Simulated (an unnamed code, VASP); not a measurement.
# Two plane-wave programs on TiO

```
Ti O
1.0
     5.32681    0.00000    0.00000
     0.00000    5.32681    0.00000
     0.00000    0.00000    2.66341
Ti O
4 4
Direct
  0.99620 0.00725 0.01525
  0.99816 0.49267 0.01871
  0.49133 0.00176 0.01620
  0.49588 0.49376 0.01776
  0.24659 0.24533 0.52302
  0.25984 0.75098 0.52733
  0.75137 0.25553 0.52333
  0.74620 0.75145 0.51235
```

Alike in both runs: task single point; functional PBE; k mesh 1 × 1 × 1; collinear spin.

|  | VASP | unnamed code |
| --- | --- | --- |
| version | VASP 6.6.1 | unnamed-code development build ahead of 0.2.0 |
| potentials or method | VASP PAW PBE potentials, release 64 (Ti_sv, O) | norm-conserving potentials, plane waves, scalar-relativistic |
| plane-wave cutoff (eV) | 600 | 1240 |
| occupations | fermi-dirac, width 0.1 eV | fermi-dirac |

|  | VASP | unnamed code | unnamed code less VASP |
| --- | --- | --- | --- |
| net moment per atom (μB) | 0.00 | 0.00 | +0.001 |
| size of the moment on the site where the two differ most (μB) | 0.22 | 0.32 | +0.104 |

Site moments also hang on the region over which each program counts them. The unnamed code's warnings: negative readings unjudged, seeded moment not kept, stability check not made.

The k mesh is coarse, so the values compare programs but aren't converged.
